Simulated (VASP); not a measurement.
# P (Pm-3m) in VASP: a series of runs

P is run at these levels: LDA; tasks: single point.

Everything below comes from runs of VASP 6.6.1. Logs are shortened: lines on timing, memory, paths and dates and some standing lists are left out, and cuts for length are marked.

## (1) The cell of the first run

The structure is cubic, space group Pm-3m (No. 221). Conventional cell: a = 2.470 Å, b = 2.470 Å, c = 2.470 Å, α = 90.00°, β = 90.00°, γ = 90.00°. P (site symmetry m-3m) has 6 P at 2.47 Å within 3.3 Å.

This isn't the form of P at room conditions, which is orthorhombic.

## (2) Single point, LDA (15.07 Å³/atom)

Input file INCAR:

```
PREC     = Accurate       # precision mode
ENCUT    = 500            # plane-wave cutoff, eV
EDIFF    = 1E-6           # SCF threshold, eV
ISMEAR   = -1             # smearing method
SIGMA    = 0.1            # smearing width, eV
LREAL    = F              # projectors in reciprocal space
LASPH    = T              # aspherical terms in the spheres
NELM     = 120            # most SCF steps
ALGO     = Normal         # electronic algorithm
ISIF     = 2              # what is computed and relaxed
LWAVE    = F              # write WAVECAR
LCHARG   = F              # write CHGCAR
GGA      = CA             # functional
NBANDS   = 8              # bands
GGA_COMPAT= F
```

Input file KPOINTS:

```
regular mesh
0
Gamma
  15 15 15
```

Input file POSCAR:

```
P
1.0
    2.4700160964      0.0000000000      0.0000000000
    0.0000000000      2.4700160964      0.0000000000
    0.0000000000      0.0000000000      2.4700160964
P
1
Direct
    0.0000000000      0.0000000000      0.0000000000
```

Potentials or basis: VASP PAW LDA potentials, release 64 (P).

On the command line:

```console
cat potpaw_LDA.64/P/POTCAR > POTCAR
mpirun -np 1 vasp_std > vasp.out
```

OUTCAR:

```text
PREC = Accurate
   ENCUT = 500
   EDIFF = 1E-6
   ISMEAR = -1
   LREAL = F
   LASPH = T
   NELM = 120
   ISIF = 2
   GGA = CA

 ion  position               nearest neighbor table
   1  0.000  0.000  0.000-

  LATTYP: Found a simple cubic cell.
 ALAT       =     2.4700160964

  Lattice vectors:

 A1 = (   2.4700160964,   0.0000000000,   0.0000000000)
 A2 = (   0.0000000000,   2.4700160964,   0.0000000000)
 A3 = (   0.0000000000,   0.0000000000,   2.4700160964)

Analysis of symmetry for initial positions (statically):
=====================================================================
 Subroutine PRICEL returns:
 Original cell was already a primitive cell.

 Routine SETGRP: Setting up the symmetry group for a
 simple cubic supercell.

 Subroutine GETGRP returns: Found 48 space group operations
 (whereof 48 operations were pure point group operations)
 out of a pool of 48 trial point group operations.

The static configuration has the point symmetry O_h .

Analysis of symmetry for dynamics (positions and initial velocities):
=====================================================================
 Subroutine PRICEL returns:
 Original cell was already a primitive cell.

 Routine SETGRP: Setting up the symmetry group for a
 simple cubic supercell.

 Subroutine GETGRP returns: Found 48 space group operations
 (whereof 48 operations were pure point group operations)
 out of a pool of 48 trial point group operations.

The dynamic configuration has the point symmetry O_h .

 Subroutine INISYM returns: Found 48 space group operations
 (whereof 48 operations are pure point group operations),
 and found     1 'primitive' translations

----------------------------------------------------------------------------------------

                                     Primitive cell

  volume of cell :      15.0695

  direct lattice vectors                    reciprocal lattice vectors
     2.470016096  0.000000000  0.000000000     0.404855661  0.000000000  0.000000000
     0.000000000  2.470016096  0.000000000     0.000000000  0.404855661  0.000000000
     0.000000000  0.000000000  2.470016096     0.000000000  0.000000000  0.404855661

  length of vectors
     2.470016096  2.470016096  2.470016096     0.404855661  0.404855661  0.404855661

  position of ions in fractional coordinates (direct lattice)
     0.000000000  0.000000000  0.000000000

  ion indices of the primitive-cell ions
   primitive index   ion index
                 1           1

----------------------------------------------------------------------------------------

 KPOINTS: regular mesh

Automatic generation of k-mesh.
 Grid dimensions read from file:
 generate k-points for:   15   15   15

 Generating k-lattice:

  Cartesian coordinates                     Fractional coordinates (reciprocal lattice)
     0.026990377  0.000000000  0.000000000     0.066666667  0.000000000  0.000000000
     0.000000000  0.026990377  0.000000000     0.000000000  0.066666667  0.000000000
     0.000000000  0.000000000  0.026990377     0.000000000  0.000000000  0.066666667

  Length of vectors
     0.026990377  0.026990377  0.026990377

  Shift w.r.t. Gamma in fractional coordinates (k-lattice)
     0.000000000  0.000000000  0.000000000

 Subroutine IBZKPT returns following result:
 ===========================================

 Found    120 irreducible k-points:

 Following reciprocal coordinates:
            Coordinates               Weight
  0.000000  0.000000  0.000000      1.000000
  0.066667  0.000000  0.000000      6.000000
  0.133333  0.000000  0.000000      6.000000
  0.200000  0.000000  0.000000      6.000000
  0.266667  0.000000  0.000000      6.000000
  0.333333  0.000000  0.000000      6.000000
[... 16 lines left out ...]
  0.266667  0.200000  0.000000     24.000000
  0.333333  0.200000  0.000000     24.000000
 [... further k-points ...]
   k-points           NKPTS =    120   k-points in BZ     NKDIM =    120   number of bands    NBANDS=      8
   number of dos      NEDOS =    301   number of ions     NIONS =      1
   total plane-waves  NPLWV =   5832
   dimension x,y,z NGX =    18 NGY =   18 NGZ =   18
   dimension x,y,z NGXF=    36 NGYF=   36 NGZF=   36
   ions per type =               1
   NGX,Y,Z   is equivalent  to a cutoff of  12.12, 12.12, 12.12 a.u.
   NGXF,Y,Z  is equivalent  to a cutoff of  24.23, 24.23, 24.23 a.u.
 SYSTEM =  unknown system
   PREC   = accura    normal or accurate (medium, high low for compatibility)
   ISTART =      0    job   : 0-new  1-cont  2-samecut
   ICHARG =      2    charge: 1-file 2-atom 10-const
   ISPIN  =      1    spin polarized calculation?
   LNONCOLLINEAR =      F non collinear calculations
   LSORBIT =      F    spin-orbit coupling
   LASPH  =      T    aspherical Exc in radial PAW
   ENCUT  =  500.0 eV  36.75 Ry    6.06 a.u.   4.50  4.50  4.50*2*pi/ulx,y,z
   NELM   =    120;   NELMIN=  2; NELMDL= -5     # of ELM steps
   EDIFF  = 0.1E-05   stopping-criterion for ELM
   LREAL  =      F    real-space projection
   EDIFFG = 0.1E-04   stopping-criterion for IOM
   NSW    =      0    number of steps for IOM
   IBRION =     -1    ionic relax: 0-MD 1-quasi-New 2-CG
   NFREE  =      0    steps in history (QN), initial steepest desc. (CG)
   ISIF   =      2    stress and relaxation
   ISYM   =      2    0-nonsym 1-usesym 2-fastsym
   POTIM  = 0.5000    time-step for ionic-motion
   TEBEG  =    0.0;   TEEND  =   0.0 temperature during run
   PSTRESS=    0.0 pullay stress
   NELECT =       5.0000    total number of electrons
   NUPDOWN=      -1.0000    fix difference up-down
   EMIN   =  10.00;   EMAX   =-10.00  energy-range for DOS
   EFERMI =   0.00;   METHOD = LEGACY
   ISMEAR =    -1;   SIGMA  =   0.10  broadening in eV -4-tet -1-fermi 0-gaus
   EFERMI_NEDOS =   21; number of points for ismear=-14 and -15
   IALGO  =     38    algorithm
   IMIX   =      4    mixing-type and parameters
     AMIX     =   0.40;   BMIX     =  1.00
     AMIX_MAG =   1.60;   BMIX_MAG =  1.00
  volume/ion in A,a.u.               =      15.07       101.69
  Fermi-wavevector in a.u.,A,eV,Ry     =   1.133353  2.141726 17.476522  1.284488
  Thomas-Fermi vector in A             =   2.270055
   LORBIT       =      0    0 simple, 1 ext, 2 COOP (PROOUT), +10 PAW based schemes
   GGA     = CA    functional components
   LHFCALC =     F    Hartree Fock is set to
   AEXX    =    0.0000 exact exchange contribution
   IVDW    =     0    specifies the selected vdW correction
   LEPSILON=     F    determine dielectric tensor
   LRPA    =     F    only Hartree local field effects (RPA)
 non-spin polarized calculation
  energy-cutoff  :      500.00
  volume of cell :       15.07
 maximum number of plane-waves:       397
 NGX is ok and might be reduce to    18

 number of electron       5.0000001 magnetization

 Free energy of the ion-electron system (eV)
  ---------------------------------------------------
  ext. energy  EPLUGINS =         0.00000000
  ---------------------------------------------------
  free energy    TOTEN  =        -6.02561147 eV

  energy without entropy =       -6.01117035  energy(sigma->0) =       -6.01839091

 E-fermi :   9.1401     XC(G=0): -11.2455

 val. band max:        9.0068225424   @ k =   0.4667   0.2667   0.0667
 cond. band min:       9.1599248422   @ k =   0.2667   0.2000   0.2000
 fundamental gap:      0.1531022999
 Fermi energy:         9.1400795314

 k-point     1 :       0.0000    0.0000    0.0000
  band No.  band energies     occupation
      1      -7.0095      2.00000
      2      13.8733      0.00000
      3      13.8733      0.00000
      4      13.8733      0.00000
      5      15.9998      0.00000
      6      15.9998      0.00000
      7      22.7347      0.00000
      8      33.0224      0.00000

 k-point     2 :       0.0667    0.0000    0.0000
  band No.  band energies     occupation
      1      -6.9111      2.00000
      2      12.2773      0.00000
      3      13.9498      0.00000
      4      13.9498      0.00000
      5      16.0788      0.00000
      6      17.4678      0.00000
      7      23.0804      0.00000
      8      32.2719      0.00000

 k-point     3 :       0.1333    0.0000    0.0000
  band No.  band energies     occupation
      1      -6.6170      2.00000
      2       9.9816      0.00044
      3      14.1763      0.00000
      4      14.1763      0.00000
      5      16.3111      0.00000
      6      19.2718      0.00000
      7      24.1968      0.00000
      8      30.6172      0.00000

 k-point     4 :       0.2000    0.0000    0.0000
  band No.  band energies     occupation
      1      -6.1321      2.00000
      2       7.7253      2.00000
      3      14.5424      0.00000
      4      14.5424      0.00000
      5      16.6812      0.00000
      6      20.6311      0.00000
      7      26.0041      0.00000
      8      28.7425      0.00000

 k-point     5 :       0.2667    0.0000    0.0000
  band No.  band energies     occupation
      1      -5.4671      2.00000
      2       5.6067      2.00000
      3      15.0256      0.00000
      4      15.0256      0.00000
      5      17.1576      0.00000
      6      21.7315      0.00000
      7      26.9393      0.00000
      8      26.9393      0.00000

 k-point     6 :       0.3333    0.0000    0.0000
  band No.  band energies     occupation
      1      -4.6469      2.00000
      2       3.6807      2.00000
      3      15.5802      0.00000
      4      15.5802      0.00000
      5      17.6833      0.00000
      6      22.8001      0.00000
      7      25.3527      0.00000
      8      25.3527      0.00000

 k-point     7 :       0.4000    0.0000    0.0000
  band No.  band energies     occupation
      1      -3.7404      2.00000
      2       2.0311      2.00000
      3      16.1148      0.00000
      4      16.1148      0.00000
      5      18.1622      0.00000
      6      23.9236      0.00000
      7      24.1156      0.00000
      8      24.1156      0.00000
[... 133 lines left out ...]
 k-point    20 :       0.4000    0.1333    0.0000
  band No.  band energies     occupation
      1      -3.3491      2.00000
      2       2.3853      2.00000
      3      12.6217      0.00000
      4      16.4012      0.00000
      5      19.7863      0.00000
      6      20.9122      0.00000
      7      24.4170      0.00000
      8      26.2400      0.00000

 k-point    21 :       0.4667    0.1333    0.0000
  band No.  band energies     occupation
      1      -2.5936      2.00000
      2       1.2601      2.00000
      3      13.0410      0.00000
      4      16.7508      0.00000
      5      19.2421      0.00000
      6      21.0678      0.00000
      7      23.7143      0.00000
      8      26.9220      0.00000

 k-point    22 :       0.2000    0.2000    0.0000
  band No.  band energies     occupation
      1      -5.2565      2.00000
      2       7.9283      1.99999
      3       9.1692      0.85561
      4      15.2025      0.00000
      5      19.3102      0.00000
      6      23.0438      0.00000
      7      25.0108      0.00000
      8      28.1609      0.00000

 k-point    23 :       0.2667    0.2000    0.0000
  band No.  band energies     occupation
      1      -4.5926      2.00000
      2       6.2971      2.00000
      3       9.2579      0.47062
      4      15.6783      0.00000
      5      19.6085      0.00000
      6      21.5753      0.00000
      7      26.5604      0.00000
      8      27.5519      0.00000

 k-point    24 :       0.3333    0.2000    0.0000
  band No.  band energies     occupation
      1      -3.7730      2.00000
      2       4.4428      2.00000
      3       9.8536      0.00159
      4      16.2231      0.00000
      5      18.8539      0.00000
      6      21.3388      0.00000
      7      25.9913      0.00000
      8      27.4435      0.00000

 [... further k-points ...]

------------------------ aborting loop because EDIFF is reached ----------------------------------------

  FORCE on cell =-STRESS in cart. coord.  units (eV):
  Direction    XX          YY          ZZ          XY          YZ          ZX
  --------------------------------------------------------------------------------------
  -------------------------------------------------------------------------------------
  Total       -0.7201104     -0.7201104     -0.7201104      0.0000000      0.0000000      0.0000000
  in kB      -76.5614837    -76.5614837    -76.5614837      0.0000000      0.0000000      0.0000000
  external PRESSURE =     -76.5614837 kB  Pullay stress =       0.0000000 kB

 VOLUME and BASIS-vectors are now :
 -----------------------------------------------------------------------------
  energy-cutoff  :      500.00
  volume of cell :       15.07
      direct lattice vectors                 reciprocal lattice vectors
     2.470016096  0.000000000  0.000000000     0.404855661  0.000000000  0.000000000
     0.000000000  2.470016096  0.000000000     0.000000000  0.404855661  0.000000000
     0.000000000  0.000000000  2.470016096     0.000000000  0.000000000  0.404855661

 POSITION                                       TOTAL-FORCE (eV/Angst)
 -----------------------------------------------------------------------------------
      0.00000      0.00000      0.00000         0.000000      0.000000      0.000000
 -----------------------------------------------------------------------------------
    total drift:                                0.000000      0.000000      0.000000

  FREE ENERGIE OF THE ION-ELECTRON SYSTEM (eV)
  ---------------------------------------------------
  free  energy   TOTEN  =        -6.0256114715 eV

  energy  without entropy=       -6.0111703549  energy(sigma->0) =       -6.01839091
```

Run time: 12 s. Hardware: 1 thread of Intel Xeon 8259CL, shared host; peak memory 0.11 GiB.

Results:

| Item | Value |
| --- | --- |
| Free energy | -6.0256 eV |
| Pressure | -7.7 GPa |
| Band gap on the k mesh | zero (an odd number of electrons rules out a gap without spin polarisation) |

Levels at points of the mesh, in eV from the Fermi level:
```csv
k point,band 1,band 2,band 3,band 4,band 5,band 6
"(0.00, 0.00, 0.00)",-16.15,4.73,4.73,4.73,6.86,6.86
```

Caveat: the cell stands under tension; an odd number of electrons without spin polarisation forces a metal; a magnetic or distorted state may lie lower.

(Continued in part 2 of 2.)

The gap in the log of VASP goes by the Fermi energy; the results here count the filled bands.